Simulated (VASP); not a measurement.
# WS2 in VASP: single point with PBEsol+D4

Aim: the single point of WS2 with PBEsol+D4.

Everything below comes from runs of VASP 6.6.1. Logs are shortened: lines on timing, memory, paths and dates and some standing lists are left out, and cuts for length are marked.

## (1) The cell of the first run

The cell holds a sheet with vacuum, 3 atoms: a = 3.131 Å, b = 3.131 Å, c = 30.080 Å, α = 90.00°, β = 90.00°, γ = 120.00°.

## (2) Single point, PBEsol+D4

The input, INCAR:

```
SYSTEM = WS2
ALGO     = Normal         ! electronic algorithm
DIPOL    = 0.5 0.5 0.285
EDIFF    = 1E-6           ! SCF threshold, eV
ENCUT    = 400            ! plane-wave cutoff, eV
GGA      = PS             ! functional
GGA_COMPAT= .FALSE.      
IDIPOL   = 3            
ISIF     = 2              ! what is computed and relaxed
ISMEAR   = 0              ! smearing method
IVDW     = 13             ! dispersion correction
LASPH    = .TRUE.         ! aspherical terms in the spheres
LCHARG   = .FALSE.        ! write CHGCAR
LDIPOL   = .TRUE.       
LREAL    = .FALSE.        ! projectors in reciprocal space
LWAVE    = .FALSE.        ! write WAVECAR
NBANDS   = 20             ! bands
NELM     = 120            ! most SCF steps
NELMDL   = -8           
PREC     = Accurate       ! precision mode
SIGMA    = 0.03           ! smearing width, eV
```

The input, KPOINTS:

```
k-points
0
G
  12 12 1
  0 0 0
```

The input, POSCAR:

```
WS2
1.0
    3.1307379248      0.0000000000      0.0000000000
   -1.5653689624      2.7112985754      0.0000000000
    0.0000000000      0.0000000000     30.0800000023
S W
2 1
Direct
    0.6666666667      0.3333333333      0.2326980160
    0.6666666667      0.3333333333      0.3371158138
    0.3333333333      0.6666666667      0.2849069149
```

Potentials or basis: VASP PAW PBE potentials, release 64 (S, W_sv).

On the command line:

```bash
$ cat potpaw_PBE.64/S/POTCAR potpaw_PBE.64/W_sv/POTCAR > POTCAR
$ mpirun -np 1 vasp_std > vasp.out
```

OUTCAR:

```text
SYSTEM = WS2
   EDIFF = 1E-6
   ENCUT = 400
   GGA = PS
   ISIF = 2
   ISMEAR = 0
   IVDW = 13
   LASPH = .TRUE.
   LREAL = .FALSE.
   NELM = 120
   NELMDL = -8
   PREC = Accurate

 ion  position               nearest neighbor table
   1  0.667  0.333  0.233-   3 2.39   3 2.39   3 2.39
   2  0.667  0.333  0.337-   3 2.39   3 2.39   3 2.39
   3  0.333  0.667  0.285-   1 2.39   2 2.39   1 2.39   2 2.39   1 2.39   2 2.39

  LATTYP: Found a hexagonal cell.
 ALAT       =     3.1307379248
 C/A-ratio  =     9.6079584829

  Lattice vectors:

 A1 = (   3.1307379248,   0.0000000000,   0.0000000000)
 A2 = (  -1.5653689624,   2.7112985754,   0.0000000000)
 A3 = (   0.0000000000,   0.0000000000,  30.0800000023)

Analysis of symmetry for initial positions (statically):
=====================================================================
 Subroutine PRICEL returns:
 Original cell was already a primitive cell.

 Routine SETGRP: Setting up the symmetry group for a
 hexagonal supercell.

 Subroutine GETGRP returns: Found 12 space group operations
 (whereof  6 operations were pure point group operations)
 out of a pool of 24 trial point group operations.

The static configuration has the point symmetry C_3v.
 The point group associated with its full space group is D_3h.

Analysis of symmetry for dynamics (positions and initial velocities):
=====================================================================
 Subroutine PRICEL returns:
 Original cell was already a primitive cell.

 Routine SETGRP: Setting up the symmetry group for a
 hexagonal supercell.

 Subroutine GETGRP returns: Found 12 space group operations
 (whereof  6 operations were pure point group operations)
 out of a pool of 24 trial point group operations.

The dynamic configuration has the point symmetry C_3v.
 The point group associated with its full space group is D_3h.

 Subroutine INISYM returns: Found 12 space group operations
 (whereof  6 operations are pure point group operations),
 and found     1 'primitive' translations

----------------------------------------------------------------------------------------

                                     Primitive cell

  volume of cell :     255.3300

  direct lattice vectors                    reciprocal lattice vectors
     3.130737925  0.000000000  0.000000000     0.319413513  0.184413478  0.000000000
    -1.565368962  2.711298575  0.000000000     0.000000000  0.368826956  0.000000000
     0.000000000  0.000000000 30.080000002     0.000000000  0.000000000  0.033244681

  length of vectors
     3.130737925  3.130737925 30.080000002     0.368826956  0.368826956  0.033244681

  position of ions in fractional coordinates (direct lattice)
     0.666666667  0.333333333  0.232698016
     0.666666667  0.333333333  0.337115814
     0.333333333  0.666666667  0.284906915

  ion indices of the primitive-cell ions
   primitive index   ion index
                 1           1
                 2           2
                 3           3

----------------------------------------------------------------------------------------

 KPOINTS: k-points

Automatic generation of k-mesh.
 Grid dimensions read from file:
 generate k-points for:   12   12    1

 Generating k-lattice:

  Cartesian coordinates                     Fractional coordinates (reciprocal lattice)
     0.026617793  0.015367790  0.000000000     0.083333333  0.000000000  0.000000000
     0.000000000  0.030735580  0.000000000     0.000000000  0.083333333  0.000000000
     0.000000000  0.000000000  0.033244681     0.000000000  0.000000000  1.000000000

  Length of vectors
     0.030735580  0.030735580  0.033244681

  Shift w.r.t. Gamma in fractional coordinates (k-lattice)
     0.000000000  0.000000000  0.000000000

 Subroutine IBZKPT returns following result:
 ===========================================

 Found     19 irreducible k-points:

 Following reciprocal coordinates:
            Coordinates               Weight
  0.000000  0.000000  0.000000      1.000000
  0.083333  0.000000  0.000000      6.000000
  0.166667  0.000000  0.000000      6.000000
  0.250000  0.000000  0.000000      6.000000
  0.333333  0.000000  0.000000      6.000000
  0.416667  0.000000  0.000000      6.000000
[... 11 lines left out ...]
  0.333333  0.250000  0.000000     12.000000
  0.333333  0.333333  0.000000      2.000000
   k-points           NKPTS =     19   k-points in BZ     NKDIM =     19   number of bands    NBANDS=     20
   number of dos      NEDOS =    301   number of ions     NIONS =      3
   total plane-waves  NPLWV =  78400
   dimension x,y,z NGX =    20 NGY =   20 NGZ =  196
   dimension x,y,z NGXF=    40 NGYF=   40 NGZF=  392
   ions per type =               2   1
   NGX,Y,Z   is equivalent  to a cutoff of  10.62, 10.62, 10.83 a.u.
   NGXF,Y,Z  is equivalent  to a cutoff of  21.24, 21.24, 21.67 a.u.
 SYSTEM =  WS2
   PREC   = accura    normal or accurate (medium, high low for compatibility)
   ISTART =      0    job   : 0-new  1-cont  2-samecut
   ICHARG =      2    charge: 1-file 2-atom 10-const
   ISPIN  =      1    spin polarized calculation?
   LNONCOLLINEAR =      F non collinear calculations
   LSORBIT =      F    spin-orbit coupling
   LASPH  =      T    aspherical Exc in radial PAW
   ENCUT  =  400.0 eV  29.40 Ry    5.42 a.u.   5.11  5.11 49.05*2*pi/ulx,y,z
   NELM   =    120;   NELMIN=  2; NELMDL= -8     # of ELM steps
   EDIFF  = 0.1E-05   stopping-criterion for ELM
   LREAL  =      F    real-space projection
   EDIFFG = 0.1E-04   stopping-criterion for IOM
   NSW    =      0    number of steps for IOM
   IBRION =     -1    ionic relax: 0-MD 1-quasi-New 2-CG
   NFREE  =      0    steps in history (QN), initial steepest desc. (CG)
   ISIF   =      2    stress and relaxation
   ISYM   =      2    0-nonsym 1-usesym 2-fastsym
   POTIM  = 0.5000    time-step for ionic-motion
   TEBEG  =    0.0;   TEEND  =   0.0 temperature during run
   PSTRESS=    0.0 pullay stress
   NELECT =      26.0000    total number of electrons
   NUPDOWN=      -1.0000    fix difference up-down
   EMIN   =  10.00;   EMAX   =-10.00  energy-range for DOS
   EFERMI =   0.00;   METHOD = LEGACY
   ISMEAR =     0;   SIGMA  =   0.03  broadening in eV -4-tet -1-fermi 0-gaus
   EFERMI_NEDOS =   21; number of points for ismear=-14 and -15
   IALGO  =     38    algorithm
   IMIX   =      4    mixing-type and parameters
     AMIX     =   0.40;   BMIX     =  1.00
     AMIX_MAG =   1.60;   BMIX_MAG =  1.00
  volume/ion in A,a.u.               =      85.11       574.35
  Fermi-wavevector in a.u.,A,eV,Ry     =   0.764479  1.444655  7.951619  0.584427
  Thomas-Fermi vector in A             =   1.864389
   LORBIT       =      0    0 simple, 1 ext, 2 COOP (PROOUT), +10 PAW based schemes
   GGA     = PS    functional components
   LHFCALC =     F    Hartree Fock is set to
   AEXX    =    0.0000 exact exchange contribution
   IVDW    =    13    specifies the selected vdW correction
   LEPSILON=     F    determine dielectric tensor
   LRPA    =     F    only Hartree local field effects (RPA)
 non-spin polarized calculation
 Gauss-broadening in eV      SIGMA  =   0.03
  energy-cutoff  :      400.00
  volume of cell :      255.33
 maximum number of plane-waves:      4669
   NGX = 11   NGY = 11   NGZ = 99

 dipolmoment           0.000000      0.000000     -0.000027 electrons x Angstroem

 number of electron      26.0000004 magnetization

 dipolmoment           0.000000      0.000000      0.000005 electrons x Angstroem

 Free energy of the ion-electron system (eV)
  ---------------------------------------------------
  ext. energy  EPLUGINS =         0.00000000
  ---------------------------------------------------
  free energy    TOTEN  =       -25.24462699 eV

  energy without entropy =      -25.24462699  energy(sigma->0) =      -25.24462699

 E-fermi :  -2.9115     XC(G=0):  -2.6307

 val. band max:       -3.0970738762   @ k =   0.3333   0.3333   0.0000
 cond. band min:      -1.0950799781   @ k =   0.1667   0.1667   0.0000
 fundamental gap:      2.0019938982
 Fermi energy:        -2.9114845214

 k-point     1 :       0.0000    0.0000    0.0000
  band No.  band energies     occupation
      1     -76.9842      2.00000
      2     -41.2751      2.00000
      3     -41.0624      2.00000
      4     -41.0624      2.00000
      5     -18.0436      2.00000
      6     -16.3487      2.00000
[... 12 lines left out ...]
     19       2.2890      0.00000
     20       2.5665      0.00000

 k-point     2 :       0.0833    0.0000    0.0000
  band No.  band energies     occupation
      1     -76.9827      2.00000
      2     -41.2701      2.00000
      3     -41.0899      2.00000
      4     -41.0687      2.00000
      5     -17.9202      2.00000
      6     -16.3027      2.00000
[... 12 lines left out ...]
     19       2.4319      0.00000
     20       2.7778      0.00000

 k-point     3 :       0.1667    0.0000    0.0000
  band No.  band energies     occupation
      1     -76.9788      2.00000
      2     -41.2565      2.00000
      3     -41.1645      2.00000
      4     -41.0860      2.00000
      5     -17.5681      2.00000
      6     -16.1719      2.00000
[... 12 lines left out ...]
     19       2.8480      0.00000
     20       3.2213      0.00000

 k-point     4 :       0.2500    0.0000    0.0000
  band No.  band energies     occupation
      1     -76.9734      2.00000
      2     -41.2649      2.00000
      3     -41.2378      2.00000
      4     -41.1096      2.00000
      5     -17.0430      2.00000
      6     -15.9789      2.00000
[... 314 lines left out ...]
 k-point    18 :       0.3333    0.2500    0.0000
  band No.  band energies     occupation
      1     -76.9608      2.00000
      2     -41.3922      2.00000
      3     -41.2727      2.00000
      4     -41.1933      2.00000
      5     -15.4686      2.00000
      6     -15.3815      2.00000
[... 12 lines left out ...]
     19       4.7645      0.00000
     20       6.1023      0.00000

 k-point    19 :       0.3333    0.3333    0.0000
  band No.  band energies     occupation
      1     -76.9600      2.00000
      2     -41.3603      2.00000
      3     -41.3214      2.00000
      4     -41.1908      2.00000
      5     -15.3638      2.00000
      6     -15.3331      2.00000
[... 12 lines left out ...]
     19       4.1461      0.00000
     20       6.2826      0.00000

------------------------ aborting loop because EDIFF is reached ----------------------------------------

 vacuum level on the upper side and lower side of the slab       (xc-potential included)        -0.007        -0.007

  DFT-D4 for vdW energy calculation

  Edisp (eV):   -0.52481

  FORCE on cell =-STRESS in cart. coord.  units (eV):
  Direction    XX          YY          ZZ          XY          YZ          ZX
  --------------------------------------------------------------------------------------
  -------------------------------------------------------------------------------------
  Total       0.03402     0.03402     0.03554     0.00000     0.00000     0.00000
  in kB       0.21344     0.21344     0.22300     0.00000     0.00000     0.00000
  external pressure =        0.22 kB  Pullay stress =        0.00 kB

 VOLUME and BASIS-vectors are now :
 -----------------------------------------------------------------------------
  energy-cutoff  :      400.00
  volume of cell :      255.33
      direct lattice vectors                 reciprocal lattice vectors
     3.130737925  0.000000000  0.000000000     0.319413513  0.184413478  0.000000000
    -1.565368962  2.711298575  0.000000000     0.000000000  0.368826956  0.000000000
     0.000000000  0.000000000 30.080000002     0.000000000  0.000000000  0.033244681

 POSITION                                       TOTAL-FORCE (eV/Angst)
 -----------------------------------------------------------------------------------
      1.56537      0.90377      6.99956        -0.000000      0.000000     -0.016780
      1.56537      0.90377     10.14044         0.000000      0.000000      0.016780
     -0.00000      1.80753      8.57000         0.000000     -0.000000      0.000000
 -----------------------------------------------------------------------------------
    total drift:                                0.000001     -0.000000      0.000237

  FREE ENERGIE OF THE ION-ELECTRON SYSTEM (eV)
  ---------------------------------------------------
  free  energy   TOTEN  =       -25.7694355805 eV

  energy  without entropy=      -25.7694355805  energy(sigma->0) =      -25.76943558

 vacuum level on the upper side and lower side of the slab         2.583         2.583
```

Run time: 68 s. Hardware: 1 thread of Intel Xeon 8481C, shared host; peak memory 0.28 GiB.

Results:

```yaml
Free_energy: -25.7694 eV
Largest_force: 0.017 eV/Å
Band_gap_on_the_k_mesh: 2.00 eV (least direct gap 2.01 eV)
Dispersion_energy_per_atom: -0.175 eV
```

Forces in eV/Å, atoms in the order of the input:
```
S    0.000  0.000 -0.017
S    0.000  0.000  0.017
W    0.000  0.000  0.000
```

Caveat: the PAW data sets were made with another functional, which shifts forces and pressure a little; spin-orbit coupling is left out, which moves the levels of the heavy elements.
